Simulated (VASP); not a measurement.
# SbAu (zincblende type) (F-43m) in VASP: further runs, part 2 of 2

VASP 6.6.1.

## (4) Relaxation of cell and atoms, PBE

This run uses another cell than the first one, of 33.37 Å³/atom.

INCAR

```
SYSTEM = SbAu
  PREC = Accurate
  ENCUT = 600
  EDIFF = 1E-6
  ISMEAR = -1
  SIGMA = 0.08
  LREAL = .False.
  LASPH = .True.
  NELM = 100
  ALGO = Normal
  ISIF = 3
  LWAVE = .False.
  LCHARG = .False.
  GGA = PE
  IBRION = 2
  NSW = 100
  EDIFFG = -0.005
```

KPOINTS

```
Automatic mesh
0
Gamma
  10 10 10
  0 0 0
```

POSCAR

```
SbAu
1.0
    0.0000000000      3.2195088072      3.2195088072
    3.2195088072      0.0000000000      3.2195088072
    3.2195088072      3.2195088072      0.0000000000
Au Sb
1 1
Direct
    0.0000000000      0.0000000000      0.0000000000
    0.2500000000      0.2500000000      0.2500000000
```

Potentials or basis: VASP PAW PBE potentials, release 64 (Au, Sb).

Command:

```bash
$ cat potpaw_PBE.64/Au/POTCAR potpaw_PBE.64/Sb/POTCAR > POTCAR
$ mpirun -np 1 vasp_std > vasp.out
```

OUTCAR:

```text
SYSTEM = SbAu
   PREC = Accurate
   ENCUT = 600
   EDIFF = 1E-6
   ISMEAR = -1
   LREAL = .False.
   LASPH = .True.
   NELM = 100
   ISIF = 3
   GGA = PE
   IBRION = 2
   NSW = 100
   EDIFFG = -0.005

 ion  position               nearest neighbor table
   1  0.000  0.000  0.000-   2 2.79   2 2.79   2 2.79   2 2.79
   2  0.250  0.250  0.250-   1 2.79   1 2.79   1 2.79   1 2.79

  LATTYP: Found a face centered cubic cell.
 ALAT       =     6.4390176144

  Lattice vectors:

 A1 = (   0.0000000000,   3.2195088072,   3.2195088072)
 A2 = (   3.2195088072,   0.0000000000,   3.2195088072)
 A3 = (   3.2195088072,   3.2195088072,   0.0000000000)

Analysis of symmetry for initial positions (statically):
=====================================================================
 Subroutine PRICEL returns:
 Original cell was already a primitive cell.

 Routine SETGRP: Setting up the symmetry group for a
 face centered cubic supercell.

 Subroutine GETGRP returns: Found 24 space group operations
 (whereof 24 operations were pure point group operations)
 out of a pool of 48 trial point group operations.

The static configuration has the point symmetry T_d .

Analysis of symmetry for dynamics (positions and initial velocities):
=====================================================================
 Subroutine PRICEL returns:
 Original cell was already a primitive cell.

 Routine SETGRP: Setting up the symmetry group for a
 face centered cubic supercell.

 Subroutine GETGRP returns: Found 24 space group operations
 (whereof 24 operations were pure point group operations)
 out of a pool of 48 trial point group operations.

The dynamic configuration has the point symmetry T_d .

 Subroutine INISYM returns: Found 24 space group operations
 (whereof 24 operations are pure point group operations),
 and found     1 'primitive' translations

----------------------------------------------------------------------------------------

                                     Primitive cell

  volume of cell :      66.7419

  direct lattice vectors                    reciprocal lattice vectors
     0.000000000  3.219508807  3.219508807    -0.155303194  0.155303194  0.155303194
     3.219508807  0.000000000  3.219508807     0.155303194 -0.155303194  0.155303194
     3.219508807  3.219508807  0.000000000     0.155303194  0.155303194 -0.155303194

  length of vectors
     4.553073019  4.553073019  4.553073019     0.268993022  0.268993022  0.268993022

  position of ions in fractional coordinates (direct lattice)
     0.000000000  0.000000000  0.000000000
     0.250000000  0.250000000  0.250000000

  ion indices of the primitive-cell ions
   primitive index   ion index
                 1           1
                 2           2

----------------------------------------------------------------------------------------

 KPOINTS: Automatic mesh

Automatic generation of k-mesh.
 Grid dimensions read from file:
 generate k-points for:   10   10   10

 Generating k-lattice:

  Cartesian coordinates                     Fractional coordinates (reciprocal lattice)
    -0.015530319  0.015530319  0.015530319     0.100000000  0.000000000  0.000000000
     0.015530319 -0.015530319  0.015530319     0.000000000  0.100000000  0.000000000
[... 42 lines left out ...]
   total plane-waves  NPLWV =  46656
   dimension x,y,z NGX =    36 NGY =   36 NGZ =   36
   dimension x,y,z NGXF=    72 NGYF=   72 NGZF=   72
   ions per type =               1   1
   NGX,Y,Z   is equivalent  to a cutoff of  13.14, 13.14, 13.14 a.u.
   NGXF,Y,Z  is equivalent  to a cutoff of  26.29, 26.29, 26.29 a.u.
 SYSTEM =  SbAu
   PREC   = accura    normal or accurate (medium, high low for compatibility)
   ISTART =      0    job   : 0-new  1-cont  2-samecut
   ICHARG =      2    charge: 1-file 2-atom 10-const
   ISPIN  =      1    spin polarized calculation?
   LNONCOLLINEAR =      F non collinear calculations
   LSORBIT =      F    spin-orbit coupling
   LASPH  =      T    aspherical Exc in radial PAW
   ENCUT  =  600.0 eV  44.10 Ry    6.64 a.u.   9.09  9.09  9.09*2*pi/ulx,y,z
   NELM   =    100;   NELMIN=  2; NELMDL= -5     # of ELM steps
   EDIFF  = 0.1E-05   stopping-criterion for ELM
   LREAL  =      F    real-space projection
   EDIFFG = -.5E-02   stopping-criterion for IOM
   NSW    =    100    number of steps for IOM
   IBRION =      2    ionic relax: 0-MD 1-quasi-New 2-CG
   NFREE  =      1    steps in history (QN), initial steepest desc. (CG)
   ISIF   =      3    stress and relaxation
   ISYM   =      2    0-nonsym 1-usesym 2-fastsym
   POTIM  = 0.5000    time-step for ionic-motion
   TEBEG  =    0.0;   TEEND  =   0.0 temperature during run
   PSTRESS=    0.0 pullay stress
   NELECT =      16.0000    total number of electrons
   NUPDOWN=      -1.0000    fix difference up-down
   EMIN   =  10.00;   EMAX   =-10.00  energy-range for DOS
   EFERMI =   0.00;   METHOD = LEGACY
   ISMEAR =    -1;   SIGMA  =   0.08  broadening in eV -4-tet -1-fermi 0-gaus
   EFERMI_NEDOS =   21; number of points for ismear=-14 and -15
   IALGO  =     38    algorithm
   IMIX   =      4    mixing-type and parameters
     AMIX     =   0.40;   BMIX     =  1.00
     AMIX_MAG =   1.60;   BMIX_MAG =  1.00
  volume/ion in A,a.u.               =      33.37       225.20
  Fermi-wavevector in a.u.,A,eV,Ry     =   1.016987  1.921826 14.071984  1.034262
  Thomas-Fermi vector in A             =   2.150362
   LORBIT       =      0    0 simple, 1 ext, 2 COOP (PROOUT), +10 PAW based schemes
   GGA     = PE    functional components
   LHFCALC =     F    Hartree Fock is set to
   AEXX    =    0.0000 exact exchange contribution
   IVDW    =     0    specifies the selected vdW correction
   LEPSILON=     F    determine dielectric tensor
   LRPA    =     F    only Hartree local field effects (RPA)
 conjugate gradient relaxation of ions
 non-spin polarized calculation
  energy-cutoff  :      600.00
  volume of cell :       66.74
 maximum number of plane-waves:      2252
   NGX = 19   NGY = 19   NGZ = 19

--------------------------------------- Ionic step        1  -------------------------------------------

 number of electron      16.0000001 magnetization

 Free energy of the ion-electron system (eV)
  ---------------------------------------------------
  ext. energy  EPLUGINS =         0.00000000
  ---------------------------------------------------
  free energy    TOTEN  =        -7.03818966 eV

  energy without entropy =       -7.00512333  energy(sigma->0) =       -7.02165650

------------------------ aborting loop because EDIFF is reached ----------------------------------------

  FORCE on cell =-STRESS in cart. coord.  units (eV):
  Direction    XX          YY          ZZ          XY          YZ          ZX
  --------------------------------------------------------------------------------------
  -------------------------------------------------------------------------------------
  Total       -1.9614197     -1.9614197     -1.9614197      0.0000000      0.0000000      0.0000000
  in kB      -47.0849666    -47.0849666    -47.0849666      0.0000000      0.0000000      0.0000000
  external PRESSURE =     -47.0849666 kB  Pullay stress =       0.0000000 kB
[... 23 lines left out ...]
--------------------------------------- Ionic step        2  -------------------------------------------

 number of electron      16.0000000 magnetization

 E-fermi :   5.3927     XC(G=0):  -9.5127

 val. band max:        5.3758834821   @ k =   0.5000   0.3000   0.1000
 cond. band min:       5.4568674409   @ k =   0.3000   0.3000   0.0000
 fundamental gap:      0.0809839588
 Fermi energy:         5.3927398983

 k-point     1 :       0.0000    0.0000    0.0000
  band No.  band energies     occupation
      1      -5.4724      2.00000
      2       0.0261      2.00000
      3       0.0261      2.00000
      4       0.0261      2.00000
      5       1.0549      2.00000
      6       1.0549      2.00000
      7       7.8421      0.00000
      8       8.2494      0.00000
      9       8.2494      0.00000
     10       8.2494      0.00000
     11      10.9216      0.00000
     12      10.9216      0.00000
[... 380 lines left out ...]
--------------------------------------- Ionic step        3  -------------------------------------------

 number of electron      16.0000001 magnetization

 Free energy of the ion-electron system (eV)
  ---------------------------------------------------
  ext. energy  EPLUGINS =         0.00000000
  ---------------------------------------------------
  free energy    TOTEN  =        -7.14937982 eV

  energy without entropy =       -7.11964807  energy(sigma->0) =       -7.13451394

 E-fermi :   4.9735     XC(G=0):  -9.3329

 val. band max:        4.9701685348   @ k =   0.5000   0.3000   0.1000
 cond. band min:       4.9977187787   @ k =   0.2000   0.1000   0.0000
 fundamental gap:      0.0275502439
 Fermi energy:         4.9734626351

 k-point     1 :       0.0000    0.0000    0.0000
  band No.  band energies     occupation
      1      -5.6627      2.00000
      2      -0.1904      2.00000
      3      -0.1904      2.00000
      4      -0.1904      2.00000
      5       0.7893      2.00000
      6       0.7893      2.00000
      7       7.1832      0.00000
      8       7.6670      0.00000
      9       7.6670      0.00000
     10       7.6670      0.00000
     11      10.4594      0.00000
     12      10.4594      0.00000
[... 374 lines left out ...]
  FREE ENERGIE OF THE ION-ELECTRON SYSTEM (eV)
  ---------------------------------------------------
  free  energy   TOTEN  =        -7.1493798159 eV

  energy  without entropy=       -7.1196480707  energy(sigma->0) =       -7.13451394

 reached required accuracy - stopping structural energy minimisation
```

CONTCAR:

```text
SbAu
   1.00000000000000
    -0.0000000000000000    3.1066249841235827    3.1066249841235827
     3.1066249841235827    0.0000000000000000    3.1066249841235827
     3.1066249841235827    3.1066249841235827    0.0000000000000000
  Au              Sb
     1     1
Direct
     0.0000000000000000    0.0000000000000000    0.0000000000000000
     0.2500000000000000    0.2500000000000000    0.2500000000000000

  0.00000000E+00  0.00000000E+00  0.00000000E+00
  0.00000000E+00  0.00000000E+00  0.00000000E+00
```

It took 1.9 min on 1 thread of Intel Xeon 8481C, shared host; peak memory 0.24 GiB.

Results:

```
Free energy                           : -7.1494 eV
Relaxed volume                        : 29.98 Å³/atom
Relaxed cell                          : a = 4.393 Å, b = 4.393 Å, c = 4.393 Å, α = 60.00°, β = 60.00°, γ = 60.00°
Space group after relaxing (to 0.1 Å) : F-43m (No. 216)
Energy gained by relaxing             : 55.6 meV/atom
Ionic steps                           : 3
Pressure after relaxing               : 0.0 GPa
Band gap on the k mesh                : zero (bands 8 and 9 overlap by 3.68 eV)
```

Step by step:
| step | energy change (eV) | largest force (eV/Å) | pressure (GPa) | volume (Å³) |
| --- | --- | --- | --- | --- |
| 1 | 0.0000 | 0.0000 | -4.71 | 66.74 |
| 2 | -0.0946 | 0.0000 | 2.46 | 57.71 |
| 3 | -0.1112 | 0.0000 | -0.01 | 59.96 |

Final structure:
```
Au Sb
1.0
     0.00000    3.10662    3.10662
     3.10662    0.00000    3.10662
     3.10662    3.10662    0.00000
Au Sb
1 1
Direct
  0.00000 0.00000 0.00000
  0.25000 0.25000 0.25000
```

Caveat: spin-orbit coupling is left out, which moves the levels of the heavy elements.

## (5) Single point, PBE, non-collinear spin, zero start, spin-orbit coupling

INCAR

```
PREC     = Accurate       # precision mode
ENCUT    = 520            # plane-wave cutoff, eV
EDIFF    = 1E-6           # SCF threshold, eV
ISMEAR   = -1             # smearing method
SIGMA    = 0.08           # smearing width, eV
LREAL    = False          # projectors in reciprocal space
LASPH    = True           # aspherical terms in the spheres
NELM     = 150            # most SCF steps
ALGO     = Normal         # electronic algorithm
ISIF     = 2              # what is computed and relaxed
LWAVE    = False          # write WAVECAR
LCHARG   = True           # write CHGCAR
MAGMOM   = 0 0 0 0 0 0    # initial moments
LORBIT   = 11             # projections on sites
LSORBIT  = True           # spin-orbit coupling
GGA_COMPAT= False        
LORBMOM  = True         
LMAXMIX  = 4              # l up to which the mixer works
GGA      = PE             # functional
LVHAR    = True         
NBANDS   = 28             # bands
```

KPOINTS

```
Automatic mesh
0
Gamma
  10 10 10
```

POSCAR

```
SbAu
1.0
    0.0000000000      3.1108764887      3.1108764887
    3.1108764887      0.0000000000      3.1108764887
    3.1108764887      3.1108764887      0.0000000000
Au Sb
1 1
Direct
    0.0000000000      0.0000000000      0.0000000000
    0.2500000000      0.2500000000      0.2500000000
```

Command:

```bash
$ cat potpaw_PBE.64/Au/POTCAR potpaw_PBE.64/Sb/POTCAR > POTCAR
$ mpirun -np 1 vasp_ncl > vasp.out
```

Run time: 5.9 min. Hardware: 1 thread of Intel Xeon 8481C, shared host; peak memory 0.49 GiB.

Results (log left out):

| Item | Value |
| --- | --- |
| Free energy | -7.5001 eV |
| Pressure | -0.6 GPa |
| Net moment | 0.00 μB per cell |
| Valence electrons inside the program's atomic spheres | Au 9.72; Sb 2.36 |

Moments on the atoms (μB; x, y, z):
```
Au  0.00 0.00 0.00
Sb  0.00 0.00 0.00
```

## (6) Single point, PBEsol

INCAR

```
SYSTEM = SbAu
  PREC = Accurate
  ENCUT = 500
  EDIFF = 1E-6
  ISMEAR = -1
  SIGMA = 0.08
  LREAL = .False.
  LASPH = .True.
  NELM = 120
  ALGO = Normal
  ISIF = 2
  LWAVE = .False.
  LCHARG = .False.
  GGA = PS
  NBANDS = 15
  GGA_COMPAT = .False.
```

KPOINTS

```
Automatic mesh
0
Gamma
  10 10 10
  0 0 0
```

POSCAR is that of step 5.

Potentials or basis: VASP PAW PBE potentials, release 64 (Au, Sb).

Command:

```bash
$ cat potpaw_PBE.64/Au/POTCAR potpaw_PBE.64/Sb/POTCAR > POTCAR
$ mpirun -np 1 vasp_std > vasp.out
```

Run time: 21 s. Hardware: 1 thread of Intel Xeon 8481C, shared host; peak memory 0.2 GiB.

The run converged. Its results:

| Property | Result |
| --- | --- |
| Free energy | -8.1067 eV |
| Pressure | -3.4 GPa |
| Band gap on the k mesh | zero (bands 8 and 9 overlap by 3.68 eV) |

Levels at points of the mesh, in eV from the Fermi level:
| k point | band 6 | band 7 | band 8 | band 9 | band 10 | band 11 |
| --- | --- | --- | --- | --- | --- | --- |
| (0.00, 0.00, 0.00) | -4.14 | 2.14 | 2.69 | 2.69 | 2.69 | 5.47 |
| (0.50, 0.00, 0.00) | -4.10 | -3.75 | 1.07 | 1.07 | 2.81 | 6.50 |
| (0.50, 0.50, 0.00) | -3.68 | -3.56 | -0.89 | -0.89 | 3.62 | 3.78 |

Caveat: the cell stands under tension; the PAW data sets were made with another functional, which shifts forces and pressure a little; spin-orbit coupling is left out, which moves the levels of the heavy elements.

## (7) Overview

```tsv
task	level	spin	cell	cutoff (eV)	gap on the mesh (eV)	pressure (GPa)
single point	r2SCAN	off	a = 4.399 Å, angles 60.0°, 2 atoms	550	none	-2.4
relaxation of cell and atoms	PBE	off	relaxed from a = 4.553 Å, angles 60.0°, 2 atoms	600	none	0.0
single point	PBE	non-collinear, zero start, SOC	a = 4.399 Å, angles 60.0°, 2 atoms	520	-	-0.6
single point	PBEsol	off	a = 4.399 Å, angles 60.0°, 2 atoms	500	none	-3.4
```

Alike in all rows: potentials or basis VASP PAW PBE potentials, release 64 (Au, Sb); k mesh 10 × 10 × 10; smearing fermi-dirac 0.08 eV.

The pressure there spans -3.4 GPa (PBEsol) to -0.6 GPa (PBE); a positive pressure means that this level wants a larger cell, a negative one a smaller.

Caveats: spin-orbit coupling is left out, which moves the levels of the heavy elements (at least some runs); the PAW data sets were made with another functional, which shifts forces and pressure a little (at least some runs); the cell stands under tension (at least some runs).

Absolute energies hang on the potentials; compare differences alone.

The gap in the log of VASP goes by the Fermi energy; the results here count the filled bands.